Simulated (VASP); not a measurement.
A run of VASP 6.6.1 is set up as follows.

File INCAR:

```
SYSTEM = Te2W
ALGO     = Normal         ! electronic algorithm
DIPOL    = 0.5 0.5 0.380
EDIFF    = 1E-6           ! SCF threshold, eV
ENCUT    = 400            ! plane-wave cutoff, eV
GGA_COMPAT= .FALSE.      
IDIPOL   = 3            
ISIF     = 2              ! what is computed and relaxed
ISMEAR   = 0              ! smearing method
LASPH    = .TRUE.         ! aspherical terms in the spheres
LCHARG   = .FALSE.        ! write CHGCAR
LDIPOL   = .TRUE.       
LREAL    = .FALSE.        ! projectors in reciprocal space
LWAVE    = .FALSE.        ! write WAVECAR
NBANDS   = 20             ! bands
NELM     = 120            ! most SCF steps
NELMDL   = -8           
PREC     = Accurate       ! precision mode
SIGMA    = 0.04           ! smearing width, eV
```

KPOINTS

```
k-points
0
G
  12 12 1
  0 0 0
```

POSCAR

```
Te2W
1.0
    3.3953911768      0.0000000000      0.0000000000
   -1.6976955884      2.9404950149      0.0000000000
    0.0000000000      0.0000000000     24.5000000000
Te W
2 1
Direct
    0.6666666667      0.3333333333      0.3045258622
    0.6666666667      0.3333333333      0.4546817002
    0.3333333333      0.6666666667      0.3794200620
```

Potentials or basis: VASP PAW LDA potentials, release 64 (Te, W_sv).

Run with:

```sh
$ cat potpaw_LDA.64/Te/POTCAR potpaw_LDA.64/W_sv/POTCAR > POTCAR
$ mpirun -np 1 vasp_std > vasp.out
```

Task: Predict the band gap on the k mesh.

Result: 1.27 eV (least direct gap 1.55 eV).

Task: Predict the largest force.

Result: 0.113 eV/Å.

Forces on the atoms (eV/Å):
```
Te   0.000  0.000 -0.047
Te   0.000  0.000 -0.066
W    0.000  0.000  0.113
```

Caveat: spin-orbit coupling is left out, which moves the levels of the heavy elements.

Timing: the LDA single point behind this (3 atoms in its input) took 80 s of wall time on one MPI rank of Intel Xeon (Emerald Rapids). The host was shared, so the time is rough.
